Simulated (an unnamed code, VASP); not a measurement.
## CsLiCr2Te2S3: VASP beside the unnamed code

INCAR

```
SYSTEM = CsLiCr2Te2S3
PREC = Accurate
ENCUT = 520
EDIFF = 1E-7
ISMEAR = -1
SIGMA = 0.05
LREAL = .False.
LASPH = .True.
NELM = 150
ALGO = Normal
ISIF = 2
LWAVE = .False.
LCHARG = .False.
ISPIN = 2
MAGMOM = 0 0 3 3 0 0 0 0 0
LORBIT = 11
LMAXMIX = 4
GGA = B5
ALDAX = 1.0
AGGAX = 1.0
AGGAC = 1.0
ALDAC = 0.0
NBANDS = 47
```

File KPOINTS:

```
Automatic mesh
0
Gamma
  4 4 4
  0 0 0
```

The input POSCAR:

```
CsLiCr2Te2S3
1.0
    3.3192900000      1.9163900000      6.8798200000
   -3.3192900000      1.9163900000      6.8798200000
    0.0000000000     -3.8327900000      6.8798200000
Cs Li Cr Te S
1 1 2 2 3
Direct
    0.0000000000      0.0000000000      0.0000000000
    0.5000000000      0.5000000000      0.5000000000
    0.7984800000      0.7984800000      0.7984800000
    0.2015200000      0.2015200000      0.2015200000
    0.6799000000      0.6799000000      0.6799000000
    0.3201000000      0.3201000000      0.3201000000
    0.1362600000      0.8637400000      0.5000000000
    0.5000000000      0.1362600000      0.8637400000
    0.8637400000      0.5000000000      0.1362600000
```

The input input.yaml:

```yaml
crystal:
  lattice:
    - [3.31929, 1.91639, 6.87982]
    - [-3.31929, 1.91639, 6.87982]
    - [0.0, -3.83279, 6.87982]
  atoms:
    - { symbol: Cs, position: [0.0, 0.0, 0.0] }
    - { symbol: Li, position: [0.5, 0.5, 0.5] }
    - { symbol: Cr, position: [0.79848, 0.79848, 0.79848], spin: 3.0 }
    - { symbol: Cr, position: [0.20152, 0.20152, 0.20152], spin: 3.0 }
    - { symbol: Te, position: [0.6799, 0.6799, 0.6799] }
    - { symbol: Te, position: [0.3201, 0.3201, 0.3201] }
    - { symbol: S, position: [0.13626, 0.86374, 0.5] }
    - { symbol: S, position: [0.5, 0.13626, 0.86374] }
    - { symbol: S, position: [0.86374, 0.5, 0.13626] }
kpoints:
  mp_grid: { grid: [4, 4, 4] }
  band_path:
    path:
      - [0.0, 0.0, 0.0]
      - [0.5, 0.0, 0.0]
      - [0.5, 0.2183944418, -0.2183944418]
    npoints: 12
scf:
  occupations: { method: fermi_dirac, width: 0.05 }
hamiltonian:
  xc: blyp
  pseudopotentials: { kind: all_electron, lapw: { basis_error: 0.002 } }
magnetization:
  spin_polarized: true
output:
  forces: true
  stress: true
  eigenvalues: true
```

Alike in both runs: functional BLYP; k mesh 4 × 4 × 4; occupations fermi-dirac, width 0.05 eV; collinear spin.

|  | VASP | unnamed code |
| --- | --- | --- |
| version | VASP 6.6.1 | unnamed code |
| potentials or method | VASP PAW PBE potentials, release 64 (Cs_sv, Li_sv, Cr_pv, Te, S), cutoff 520 eV | all-electron LAPW, scalar-relativistic |
| task | single point | band structure |

```tsv
	VASP	unnamed code	unnamed code less VASP
gap on the k mesh at the Fermi level (eV)	none	none	-
rms of the force components (eV/Å)	0.077	0.078	+0.0014
net moment per atom (μB)	0.44	0.44	0.000
size of the moment on the site where the two differ most (μB)	2.23	2.17	-0.063
```

VASP's potentials were made for PBE, not for BLYP. Site moments also hang on the region over which each program counts them. Atom by atom the forces differ by 0.008 eV/Å (rms over components). A gap of «none» marks a metal or a gap that the smearing closes. The unnamed code ran all-electron here, and VASP with PAW potentials.

Neither program's run includes spin-orbit coupling. Noted on VASP's run: the cutoff is under 1.25 times that of the potentials, so the pressure is a little rough. Noted on the unnamed code's run: the k mesh is thin for a metal, which can move the energy by tens of meV per atom.

Run times:

|  | VASP | unnamed code |
| --- | --- | --- |
| wall time | not given | 63 s |
| run on | 1 core | 8 threads |
| processor | Intel Xeon Platinum 8559C (Emerald Rapids) | Intel Xeon 6975P-C (Granite Rapids) |
| launch command | `mpirun -np 1 vasp_std > vasp.out` | `dft run input.yaml --threads 8 --pin off --max-ram 24576MiB --backend cpu --events-out ev --progress --plain --runs-dir out` |

Each run was timed once on a shared host, so it is rough. A time includes anything else that the run computed. The unnamed code was a development build.
